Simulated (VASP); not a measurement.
A run of VASP 6.6.1 is set up as follows.

INCAR

```
PREC = Accurate
ENCUT = 520
EDIFF = 1E-6
ISMEAR = 1
SIGMA = 0.1
LREAL = False
LASPH = True
NELM = 120
ALGO = Normal
ISIF = 2
LWAVE = False
LCHARG = False
LDIPOL = True
IDIPOL = 3
DIPOL = 0.5 0.5 0.683
GGA = PE
NBANDS = 54
GGA_COMPAT = False
NELMDL = -8
```

File KPOINTS:

```
regular mesh
0
Gamma
  10 10 1
```

File POSCAR:

```
Cu
1.0
    3.6734772225      0.0000000000      0.0000000000
    0.0000000000      3.6734772225      0.0000000000
    0.0000000000      0.0000000000     28.3327451207
Cu
8
Direct
    0.0000000000      0.0000000000      0.5901904377
    0.5000000000      0.5000000000      0.5901957898
    0.5000000000      0.0000000000      0.6511909069
    1.0000000000      0.5000000000      0.6511909069
    0.0000000000      0.0000000000      0.7148036598
    0.5000000000      0.5000000000      0.7148035829
    0.5000000000      0.0000000000      0.7758002939
    0.0000000000      0.5000000000      0.7758002939
```

Potentials or basis: VASP PAW PBE potentials, release 64 (Cu).

Launch:

```console
$ cat potpaw_PBE.64/Cu/POTCAR > POTCAR
$ mpirun -np 1 vasp_std > vasp.out
```

Question: Estimate the largest force.

Answer: 0.027 eV/Å.

Question: Predict the band gap on the k mesh.

Answer: Zero (bands 44 and 45 overlap by 1.30 eV).

Forces on the atoms (eV/Å):
```
Cu   0.000  0.000 -0.027
Cu   0.000  0.000 -0.027
Cu   0.000  0.000 -0.002
Cu   0.000  0.000 -0.002
Cu   0.000  0.000  0.002
Cu   0.000  0.000  0.002
Cu   0.000  0.000  0.027
Cu   0.000  0.000  0.027
```

Cost: the PBE single point behind this (8 atoms in its input) took 17 min (wall time) on one MPI rank of virtual AMD Turin. The host was shared with other jobs, which can slow a run.
